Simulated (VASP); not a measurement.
Crystal: LuScN2.

```
CELL_PARAMETERS angstrom
3.89024 0.00000 0.00000
0.00000 3.89024 0.00000
0.00000 0.00000 3.62960
ATOMIC_POSITIONS crystal
Lu 0.50000 0.50000 0.00000
Sc 0.00000 0.00000 0.00000
N 0.00000 0.50000 0.50000
N 0.50000 0.00000 0.50000
```

```yaml
Program: VASP 6.6.1
Task: relaxation of cell and atoms
Functional: PBE
Potentials_or_basis: VASP PAW PBE potentials, release 64 (Lu, Sc_sv, N)
Cutoff: 600 eV
k_mesh: 4 × 4 × 6
Occupations: gaussian, width 0.1 eV
Spin: no spin polarisation
```

At the start: pressure -13.7 GPa; volume 13.73 Å³/atom.

Problem. How do energy, volume and symmetry change on relaxing?

Solution. Over 5 steps the energy falls by 917.5 meV/atom and the volume is 11.81 Å³/atom (-14.0 %); space group P4/mmm (No. 123, to 0.05 Å).

The path:
```csv
step,energy change (eV),largest force (eV/Å),pressure (GPa),volume (Å³)
1,0.0000,0.0000,-13.67,54.93
2,-2.9823,0.0000,14.20,43.91
3,-3.6459,0.0000,2.25,46.62
4,-3.6663,0.0000,-0.94,47.48
5,-3.6701,0.0000,-0.08,47.24
```

Final structure:
```
Lu Sc N
1.0
     4.05578    0.00000    0.00000
     0.00000    4.05578    0.00000
     0.00000    0.00000    2.87176
Lu Sc N
1 1 2
Direct
  0.50000 0.50000 0.00000
  0.00000 0.00000 0.00000
  0.00000 0.50000 0.50000
  0.50000 0.00000 0.50000
```

Caveat: the k points lie up to 0.39 Å⁻¹ apart in the final cell.

The PBE cell relaxation behind this (4 atoms in its input) took 4.4 min of wall time on one MPI rank of Intel Xeon 6975P-C. The command was `mpirun -np 1 vasp_std > vasp.out`. The host was shared, so the time is rough.
